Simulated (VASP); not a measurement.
A run of VASP 6.6.1 is set up as follows.

File INCAR:

```
PREC = Accurate
ENCUT = 520
EDIFF = 1E-7
ISMEAR = 0
SIGMA = 0.05
LREAL = False
LASPH = True
NELM = 100
ALGO = Normal
ISIF = 2
LWAVE = False
LCHARG = False
GGA = PS
NBANDS = 20
```

Contents of KPOINTS:

```
regular mesh
0
Gamma
  8 8 8
```

File POSCAR:

```
AcSiAg
1.0
    4.4165277001      0.0000000000      0.0000000000
   -2.2082638501      3.8248251848      0.0000000000
    0.0000000000      0.0000000000      4.3777021370
Ac Ag Si
1 1 1
Direct
    0.0000000000      0.0000000000      0.0000000000
    0.6666666667      0.3333333333      0.5000000000
    0.3333333333      0.6666666667      0.5000000000
```

Potentials or basis: VASP PAW PBE potentials, release 64 (Ac, Ag, Si).

Command:

```sh
$ cat potpaw_PBE.64/Ac/POTCAR potpaw_PBE.64/Ag/POTCAR potpaw_PBE.64/Si/POTCAR > POTCAR
$ mpirun -np 1 vasp_std > vasp.out
```

Task: Predict the band gap on the k mesh.

Result: Zero (bands 13 and 14 overlap by 1.17 eV).

Task: Predict the pressure.

Result: 0.2 GPa.

Caveat: the PAW data sets were made with another functional, which shifts forces and pressure a little; spin-orbit coupling is left out, which moves the levels of the heavy elements.

The PBEsol single point behind this (3 atoms in its input) took 1.8 min on one MPI rank of Intel Xeon Platinum 8488C (Sapphire Rapids). The host was shared with other jobs.
